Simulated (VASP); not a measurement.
Set up this calculation in VASP 6.6.1, as the native input.

```
Task                   : single point
Functional             : PBE
Potentials or basis    : VASP PAW PBE potentials, release 64 (Be, Ge_d)
Cutoff                 : 520 eV
k mesh                 : 6 × 6 × 10
Occupations            : gaussian, width 0.1 eV
Spin                   : no spin polarisation
Dipole correction      : no
Further INCAR settings : ALGO = Fast; EDIFF = 1e-06; NBANDS = 37
```

The structure of Be2Ge lies in POSCAR:

```
Be2Ge
1.0
    6.0127455491      0.0000000000      0.0000000000
   -3.0063727746      5.2071903920      0.0000000000
    0.0000000000      0.0000000000      3.8530825557
Be Ge
6 3
Direct
    0.2453435957      0.3331215001      0.2366080942
    0.6668784999      0.9122220956      0.5699414275
    0.0877779044      0.7546564043      0.9032747608
    0.3331215001      0.2453435957      0.7633919058
    0.9122220956      0.6668784999      0.4300585725
    0.7546564043      0.0877779044      0.0967252392
    0.3439999398      0.0000000000      0.3333333333
    0.0000000000      0.3439999398      0.6666666667
    0.6560000602      0.6560000602      0.0000000000
```

These files were run (other wordings do the same):

INCAR

```
SYSTEM = Be2Ge
ALGO = Fast
EDIFF = 1E-6
ENCUT = 520
GGA = PE
ISIF = 2
ISMEAR = 0
LASPH = .True.
LCHARG = .False.
LREAL = .False.
LWAVE = .False.
NBANDS = 37
NELM = 80
PREC = Accurate
SIGMA = 0.1
```

KPOINTS

```
k-points
0
Gamma
  6 6 10
  0 0 0
```

Potentials or basis: VASP PAW PBE potentials, release 64 (Be, Ge_d).

Launch:

```console
$ cat potpaw_PBE.64/Be/POTCAR potpaw_PBE.64/Ge_d/POTCAR > POTCAR
$ mpirun -np 1 vasp_std > vasp.out
```

It gave:

```yaml
Pressure: 0.0 GPa
Largest_force: 0.005 eV/Å
Band_gap_on_the_k_mesh: zero (bands 27 and 28 overlap by 2.12 eV)
```

Wall time 3.7 min on 1 thread of AMD EPYC 9R45 96-Core Processor (Zen 5), on a shared host, peak memory 0.32 GiB.
